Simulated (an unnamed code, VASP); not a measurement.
One calculation of RbTaTl2, two programs

Contents of INCAR:

```
SYSTEM = RbTaTl2
  PREC = Accurate
  ENCUT = 520
  EDIFF = 1E-6
  ISMEAR = 0
  SIGMA = 0.1
  LREAL = .FALSE.
  LASPH = .TRUE.
  NELM = 60
  ALGO = Fast
  ISIF = 2
  LWAVE = .FALSE.
  LCHARG = .FALSE.
  GGA = PE
  NBANDS = 56
```

KPOINTS

```
Automatic mesh
0
G
  6 6 1
  0 0 0
```

POSCAR

```
RbTaTl2
1.0
    3.8275015863      0.0000000000      0.0000000000
   -1.9137507931      3.3147136067      0.0000000000
    0.0000000000      0.0000000000     17.1300770296
Rb Ta Tl
2 2 4
Direct
    0.0000000000      0.0000000000      0.5000000000
    0.0000000000      0.0000000000      0.0000000000
    0.3333333333      0.6666666667      0.7500000000
    0.6666666667      0.3333333333      0.2500000000
    0.3333333333      0.6666666667      0.4140000000
    0.6666666667      0.3333333333      0.9140000000
    0.6666666667      0.3333333333      0.5860000000
    0.3333333333      0.6666666667      0.0860000000
```

Input for the unnamed code:

```yaml
crystal:
  lattice:
    - [3.8275015863, 0.0, 0.0]
    - [-1.9137507931, 3.3147136067, 0.0]
    - [0.0, 0.0, 17.1300770296]
  atoms:
    - { symbol: Rb, position: [0.0, 0.0, 0.5] }
    - { symbol: Rb, position: [0.0, 0.0, 0.0] }
    - { symbol: Ta, position: [0.3333333333, 0.6666666667, 0.75] }
    - { symbol: Ta, position: [0.6666666667, 0.3333333333, 0.25] }
    - { symbol: Tl, position: [0.3333333333, 0.6666666667, 0.414] }
    - { symbol: Tl, position: [0.6666666667, 0.3333333333, 0.914] }
    - { symbol: Tl, position: [0.6666666667, 0.3333333333, 0.586] }
    - { symbol: Tl, position: [0.3333333333, 0.6666666667, 0.086] }
basis:
  ecutwfc: 420
kpoints:
  mp_grid: { grid: [6, 6, 1] }
hamiltonian:
  xc: pbe
scf:
  occupations: { method: gaussian, width: 0.1 }
  lower_state_search: "off"
output:
  forces: true
  stress: true
  eigenvalues: true
```

Alike in both runs: task single point; functional PBE; k mesh 6 × 6 × 1; occupations gaussian, width 0.1 eV; no spin polarisation.

```csv
,VASP,unnamed code
version,VASP 6.6.1,unnamed code
potentials or method,"VASP PAW PBE potentials, release 64 (Rb_sv, Ta_pv, Tl_d)","scalar-relativistic, plane waves, PAW"
plane-wave cutoff (eV),520,420
valence electrons in the cell,92,96
```

```tsv
	VASP	unnamed code	unnamed code less VASP
gap on the k mesh at the Fermi level (eV)	none	none	-
pressure (GPa)	17.6	17.3	-0.32
traceless stress, the component that is largest in VASP (GPa)	-2.11	-2.05	+0.051
rms of the force components (eV/Å)	2.742	2.713	-0.0284
```

Atom by atom the forces differ by 0.028 eV/Å (rms over components). A gap of «none» marks a metal or a gap that the smearing closes. The functional is the same, so the differences come from potentials, cutoffs and numerics. VASP's potentials hold 92 valence electrons a cell and the unnamed code's 96, so a difference there can come from the potentials and not from the codes.

The k mesh is coarse, so the values compare programs but aren't converged. Spin-orbit coupling is off throughout.

Run times:

|  | unnamed code | VASP |
| --- | --- | --- |
| wall time | 4 s | not given |
| run on | 1 thread | 1 core |
| processor | Arm Neoverse V2 | AMD EPYC 9R45 (Zen 5) |
| launch command | `dft run input.yaml --threads 1 --pin off --max-ram 2560MiB --backend cpu --events-out ev --progress --plain --runs-dir out` | `mpirun -np 1 vasp_std > vasp.out` |

Each run was timed once on a shared host, so it is rough. A time includes anything else that the run computed. The unnamed code was a development build. These times show the scale of the cost.
